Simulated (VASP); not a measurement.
# TiBeH2 (P222_1) in VASP: relaxation of cell and atoms with PBE

Aim: the relaxation of cell and atoms of TiBeH2 with PBE.

Everything below comes from runs of VASP 6.6.1. Logs are shortened: lines on timing, memory, paths and dates and some standing lists are left out, and cuts for length are marked.

## (1) The cell of the first run

Symmetry: P222_1, No. 17, orthorhombic system. Conventional cell: a = 2.790 Å, b = 3.847 Å, c = 5.514 Å, α = 90.00°, β = 90.00°, γ = 90.00°. Ti (site symmetry 2) has 6 H at 1.90 to 2.14 Å within 2.5 Å. Be (site symmetry 2) has 3 H at 1.52 to 1.69 Å within 2.0 Å. Within 2.0 Å of H (site symmetry 2) lie 1 Be at 1.52 Å and 2 Ti at 1.90 Å. H (site symmetry 2) has 4 Be at 1.69 to 2.28 Å and 2 Ti at 1.94 Å and 2 H at 2.23 Å within 2.3 Å.

## (2) Relaxation of cell and atoms, PBE

File INCAR:

```
ALGO = Normal
EDIFF = 1E-6
EDIFFG = -0.01
ENCUT = 600
GGA = PE
IBRION = 2
ISIF = 3
ISMEAR = 0
LASPH = True
LCHARG = False
LREAL = False
LWAVE = False
NELM = 100
NSW = 100
PREC = Accurate
SIGMA = 0.1
```

File KPOINTS:

```
k-points
0
Gamma
  14 10 8
```

File POSCAR:

```
TiBeH2
1.0
    2.7902505363      0.0000000000      0.0000000000
    0.0000000000      3.8471506395      0.0000000000
    0.0000000000      0.0000000000      5.5140606426
Ti Be H
2 2 4
Direct
    0.0610203993      0.5000000000      0.0000000000
    0.9389796007      0.5000000000      0.5000000000
    0.5000000000      0.0176197220      0.7500000000
    0.5000000000      0.9823802780      0.2500000000
    0.5000000000      0.3787631108      0.2500000000
    0.5000000000      0.6212368892      0.7500000000
    0.1502828005      0.0000000000      0.0000000000
    0.8497171995      0.0000000000      0.5000000000
```

Potentials or basis: VASP PAW PBE potentials, release 64 (Ti_sv, Be, H).

Command:

```console
cat potpaw_PBE.64/Ti_sv/POTCAR potpaw_PBE.64/Be/POTCAR potpaw_PBE.64/H/POTCAR > POTCAR
mpirun -np 1 vasp_std > vasp.out
```

OUTCAR:

```text
EDIFF = 1E-6
   EDIFFG = -0.01
   ENCUT = 600
   GGA = PE
   IBRION = 2
   ISIF = 3
   ISMEAR = 0
   LASPH = True
   LREAL = False
   NELM = 100
   NSW = 100
   PREC = Accurate

 ion  position               nearest neighbor table
   1  0.061  0.500  0.000-   5 1.90   6 1.90   3 2.62   4 2.62   2 2.78   2 2.78
   2  0.939  0.500  0.500-   5 1.90   6 1.90   3 2.62   4 2.62   1 2.78   1 2.78
   3  0.500  0.018  0.750-   6 1.52   2 2.62   1 2.62
   4  0.500  0.982  0.250-   5 1.52   2 2.62   1 2.62
   5  0.500  0.379  0.250-   4 1.52   2 1.90   1 1.90
   6  0.500  0.621  0.750-   3 1.52   2 1.90   1 1.90
   7  0.150  0.000  0.000-
   8  0.850  0.000  0.500-

  LATTYP: Found a simple orthorhombic cell.
 ALAT       =     2.7902505363
 B/A-ratio  =     1.3787832273
 C/A-ratio  =     1.9761883640

  Lattice vectors:

 A1 = (   2.7902505363,   0.0000000000,   0.0000000000)
 A2 = (   0.0000000000,   3.8471506395,   0.0000000000)
 A3 = (   0.0000000000,   0.0000000000,   5.5140606426)

Analysis of symmetry for initial positions (statically):
=====================================================================
 Subroutine PRICEL returns:
 Original cell was already a primitive cell.

 Routine SETGRP: Setting up the symmetry group for a
 simple orthorhombic supercell.

 Subroutine GETGRP returns: Found  4 space group operations
 (whereof  2 operations were pure point group operations)
 out of a pool of  8 trial point group operations.

The static configuration has the point symmetry C_2 .
 The point group associated with its full space group is D_2 .

Analysis of symmetry for dynamics (positions and initial velocities):
=====================================================================
 Subroutine PRICEL returns:
 Original cell was already a primitive cell.

 Routine SETGRP: Setting up the symmetry group for a
 simple orthorhombic supercell.

 Subroutine GETGRP returns: Found  4 space group operations
 (whereof  2 operations were pure point group operations)
 out of a pool of  8 trial point group operations.

The dynamic configuration has the point symmetry C_2 .
 The point group associated with its full space group is D_2 .

 Subroutine INISYM returns: Found  4 space group operations
 (whereof  2 operations are pure point group operations),
 and found     1 'primitive' translations

----------------------------------------------------------------------------------------

                                     Primitive cell

  volume of cell :      59.1908

  direct lattice vectors                    reciprocal lattice vectors
     2.790250536  0.000000000  0.000000000     0.358390756  0.000000000  0.000000000
     0.000000000  3.847150640  0.000000000     0.000000000  0.259932634  0.000000000
     0.000000000  0.000000000  5.514060643     0.000000000  0.000000000  0.181354552

  length of vectors
     2.790250536  3.847150640  5.514060643     0.358390756  0.259932634  0.181354552

  position of ions in fractional coordinates (direct lattice)
     0.061020399  0.500000000  0.000000000
     0.938979601  0.500000000  0.500000000
     0.500000000  0.017619722  0.750000000
     0.500000000  0.982380278  0.250000000
     0.500000000  0.378763111  0.250000000
     0.500000000  0.621236889  0.750000000
     0.150282801  0.000000000  0.000000000
     0.849717199  0.000000000  0.500000000

  ion indices of the primitive-cell ions
   primitive index   ion index
                 1           1
                 2           2
                 3           3
                 4           4
                 5           5
                 6           6
                 7           7
                 8           8

----------------------------------------------------------------------------------------

 KPOINTS: k-points

Automatic generation of k-mesh.
 Grid dimensions read from file:
 generate k-points for:   14   10    8

 Generating k-lattice:

  Cartesian coordinates                     Fractional coordinates (reciprocal lattice)
     0.025599340  0.000000000  0.000000000     0.071428571  0.000000000  0.000000000
     0.000000000  0.025993263  0.000000000     0.000000000  0.100000000  0.000000000
     0.000000000  0.000000000  0.022669319     0.000000000  0.000000000  0.125000000

  Length of vectors
[... 43 lines left out ...]
   NGX,Y,Z   is equivalent  to a cutoff of  14.30, 13.83, 14.47 a.u.
   NGXF,Y,Z  is equivalent  to a cutoff of  28.60, 27.66, 28.94 a.u.
 SYSTEM =  unknown system
   PREC   = accura    normal or accurate (medium, high low for compatibility)
   ISTART =      0    job   : 0-new  1-cont  2-samecut
   ICHARG =      2    charge: 1-file 2-atom 10-const
   ISPIN  =      1    spin polarized calculation?
   LNONCOLLINEAR =      F non collinear calculations
   LSORBIT =      F    spin-orbit coupling
   LASPH  =      T    aspherical Exc in radial PAW
   ENCUT  =  600.0 eV  44.10 Ry    6.64 a.u.   5.57  7.68 11.01*2*pi/ulx,y,z
   NELM   =    100;   NELMIN=  2; NELMDL= -5     # of ELM steps
   EDIFF  = 0.1E-05   stopping-criterion for ELM
   LREAL  =      F    real-space projection
   EDIFFG = -.1E-01   stopping-criterion for IOM
   NSW    =    100    number of steps for IOM
   IBRION =      2    ionic relax: 0-MD 1-quasi-New 2-CG
   NFREE  =      1    steps in history (QN), initial steepest desc. (CG)
   ISIF   =      3    stress and relaxation
   ISYM   =      2    0-nonsym 1-usesym 2-fastsym
   POTIM  = 0.5000    time-step for ionic-motion
   TEBEG  =    0.0;   TEEND  =   0.0 temperature during run
   PSTRESS=    0.0 pullay stress
   NELECT =      32.0000    total number of electrons
   NUPDOWN=      -1.0000    fix difference up-down
   EMIN   =  10.00;   EMAX   =-10.00  energy-range for DOS
   EFERMI =   0.00;   METHOD = LEGACY
   ISMEAR =     0;   SIGMA  =   0.10  broadening in eV -4-tet -1-fermi 0-gaus
   EFERMI_NEDOS =   21; number of points for ismear=-14 and -15
   IALGO  =     38    algorithm
   IMIX   =      4    mixing-type and parameters
     AMIX     =   0.40;   BMIX     =  1.00
     AMIX_MAG =   1.60;   BMIX_MAG =  1.00
  volume/ion in A,a.u.               =       7.40        49.93
  Fermi-wavevector in a.u.,A,eV,Ry     =   1.333645  2.520223 24.199438  1.778608
  Thomas-Fermi vector in A             =   2.462487
   LORBIT       =      0    0 simple, 1 ext, 2 COOP (PROOUT), +10 PAW based schemes
   GGA     = PE    functional components
   LHFCALC =     F    Hartree Fock is set to
   AEXX    =    0.0000 exact exchange contribution
   IVDW    =     0    specifies the selected vdW correction
   LEPSILON=     F    determine dielectric tensor
   LRPA    =     F    only Hartree local field effects (RPA)
 conjugate gradient relaxation of ions
 non-spin polarized calculation
 Gauss-broadening in eV      SIGMA  =   0.10
  energy-cutoff  :      600.00
  volume of cell :       59.19
 maximum number of plane-waves:      2006
 NGX is ok and might be reduce to    24
   NGX = 11   NGY = 15   NGZ = 23

--------------------------------------- Ionic step        1  -------------------------------------------

 number of electron      32.0000002 magnetization

 Free energy of the ion-electron system (eV)
  ---------------------------------------------------
  ext. energy  EPLUGINS =         0.00000000
  ---------------------------------------------------
  free energy    TOTEN  =       -37.33229426 eV

  energy without entropy =      -37.32578031  energy(sigma->0) =      -37.32903729

------------------------ aborting loop because EDIFF is reached ----------------------------------------

  FORCE on cell =-STRESS in cart. coord.  units (eV):
  Direction    XX          YY          ZZ          XY          YZ          ZX
  --------------------------------------------------------------------------------------
  -------------------------------------------------------------------------------------
  Total        0.0371089      0.0271966      0.0671719      0.0000000      0.0000000      0.0000000
  in kB        1.0044661      0.7361594      1.8182103      0.0000000      0.0000000      0.0000000
  external PRESSURE =       1.1862786 kB  Pullay stress =       0.0000000 kB

 VOLUME and BASIS-vectors are now :
 -----------------------------------------------------------------------------
  energy-cutoff  :      600.00
  volume of cell :       59.19
      direct lattice vectors                 reciprocal lattice vectors
     2.790250536  0.000000000  0.000000000     0.358390756  0.000000000  0.000000000
     0.000000000  3.847150640  0.000000000     0.000000000  0.259932634  0.000000000
     0.000000000  0.000000000  5.514060643     0.000000000  0.000000000  0.181354552

 POSITION                                       TOTAL-FORCE (eV/Angst)
 -----------------------------------------------------------------------------------
      0.17026      1.92358      0.00000        -0.001883      0.000000      0.000000
      2.61999      1.92358      2.75703         0.001883      0.000000      0.000000
      1.39513      0.06779      4.13555         0.000000      0.022292      0.000000
      1.39513      3.77936      1.37852         0.000000     -0.022292     -0.000000
      1.39513      1.45716      1.37852         0.000000      0.013715      0.000000
      1.39513      2.38999      4.13555         0.000000     -0.013715     -0.000000
      0.41933      0.00000      0.00000        -0.000032      0.000000      0.000000
      2.37092      0.00000      2.75703         0.000032      0.000000      0.000000
 -----------------------------------------------------------------------------------
    total drift:                                0.000000     -0.000000     -0.000000

  FREE ENERGIE OF THE ION-ELECTRON SYSTEM (eV)
  ---------------------------------------------------
  free  energy   TOTEN  =       -37.3322942615 eV

  energy  without entropy=      -37.3257803109  energy(sigma->0) =      -37.32903729

--------------------------------------- Ionic step        2  -------------------------------------------

 number of electron      32.0000002 magnetization

 Free energy of the ion-electron system (eV)
  ---------------------------------------------------
  ext. energy  EPLUGINS =         0.00000000
  ---------------------------------------------------
  free energy    TOTEN  =       -37.33235979 eV

  energy without entropy =      -37.32584743  energy(sigma->0) =      -37.32910361

 E-fermi :   7.8255     XC(G=0): -11.3162

 val. band max:        7.8029897713   @ k =   0.3571   0.0000   0.1250
 cond. band min:       7.8263708852   @ k =   0.0714   0.4000   0.1250
 fundamental gap:      0.0233811139
 Fermi energy:         7.8255197117

 k-point     1 :       0.0000    0.0000    0.0000
  band No.  band energies     occupation
      1     -49.0280      2.00000
      2     -48.9535      2.00000
      3     -25.6024      2.00000
      4     -25.4238      2.00000
      5     -25.3832      2.00000
      6     -24.9805      2.00000
[... 565 lines left out ...]
     20       9.5582      0.00000
     21      10.8048      0.00000

 [... further k-points ...]

------------------------ aborting loop because EDIFF is reached ----------------------------------------

  FORCE on cell =-STRESS in cart. coord.  units (eV):
  Direction    XX          YY          ZZ          XY          YZ          ZX
  --------------------------------------------------------------------------------------
  -------------------------------------------------------------------------------------
  Total        0.0073041     -0.0162994      0.0283648      0.0000000      0.0000000      0.0000000
  in kB        0.1975507     -0.4408443      0.7671708      0.0000000      0.0000000      0.0000000
  external PRESSURE =       0.1746257 kB  Pullay stress =       0.0000000 kB

 VOLUME and BASIS-vectors are now :
 -----------------------------------------------------------------------------
  energy-cutoff  :      600.00
  volume of cell :       59.24
      direct lattice vectors                 reciprocal lattice vectors
     2.790874937  0.000000000  0.000000000     0.358310574  0.000000000  0.000000000
     0.000000000  3.847781590  0.000000000     0.000000000  0.259890011  0.000000000
     0.000000000  0.000000000  5.516294216     0.000000000  0.000000000  0.181281121

 POSITION                                       TOTAL-FORCE (eV/Angst)
 -----------------------------------------------------------------------------------
      0.17021      1.92389      0.00000        -0.001789      0.000000      0.000000
      2.62067      1.92389      2.75815         0.001789      0.000000      0.000000
      1.39544      0.06887      4.13722        -0.000000      0.008619     -0.000000
      1.39544      3.77891      1.37907        -0.000000     -0.008619      0.000000
      1.39544      1.45806      1.37907         0.000000      0.006356      0.000000
      1.39544      2.38972      4.13722         0.000000     -0.006356      0.000000
      0.41942      0.00000      0.00000         0.000904      0.000000      0.000000
      2.37146      0.00000      2.75815        -0.000904      0.000000      0.000000
 -----------------------------------------------------------------------------------
    total drift:                                0.000000     -0.000000      0.000000

  FREE ENERGIE OF THE ION-ELECTRON SYSTEM (eV)
  ---------------------------------------------------
  free  energy   TOTEN  =       -37.3323597904 eV

  energy  without entropy=      -37.3258474345  energy(sigma->0) =      -37.32910361

 reached required accuracy - stopping structural energy minimisation
```

Wall time 7.1 min (1 thread of Intel Xeon 8259CL, shared host); peak memory 0.46 GiB.

What came out:

| Quantity | Value |
| --- | --- |
| Free energy | -37.3324 eV |
| Relaxed volume | 7.40 Å³/atom |
| Relaxed cell | a = 2.791 Å, b = 3.848 Å, c = 5.516 Å, α = 90.00°, β = 90.00°, γ = 90.00° |
| Space group after relaxing (to 0.1 Å) | P222_1 (No. 17) |
| Energy gained by relaxing | 0.0 meV/atom |
| Ionic steps | 2 |
| Pressure after relaxing | 0.0 GPa |
| Largest force after relaxing | 0.009 eV/Å |
| Band gap on the k mesh | zero (bands 16 and 17 overlap by 0.65 eV) |

Forces in eV/Å, atoms in the order of the input:
```
Ti  -0.002  0.000  0.000
Ti   0.002  0.000  0.000
Be   0.000  0.009  0.000
Be   0.000 -0.009  0.000
H    0.000  0.006  0.000
H    0.000 -0.006  0.000
H    0.001  0.000  0.000
H   -0.001  0.000  0.000
```

Final structure:
```yaml
crystal:
  lattice:
    - [2.79087, 0.00000, 0.00000]
    - [0.00000, 3.84778, 0.00000]
    - [0.00000, 0.00000, 5.51629]
  atoms:
    - { symbol: Ti, position: [0.06099, 0.50000, 0.00000] }
    - { symbol: Ti, position: [0.93901, 0.50000, 0.50000] }
    - { symbol: Be, position: [0.50000, 0.01790, 0.75000] }
    - { symbol: Be, position: [0.50000, 0.98210, 0.25000] }
    - { symbol: H, position: [0.50000, 0.37894, 0.25000] }
    - { symbol: H, position: [0.50000, 0.62106, 0.75000] }
    - { symbol: H, position: [0.15028, 0.00000, 0.00000] }
    - { symbol: H, position: [0.84972, 0.00000, 0.50000] }
```

The gap in the log of VASP goes by the Fermi energy; the results here count the filled bands.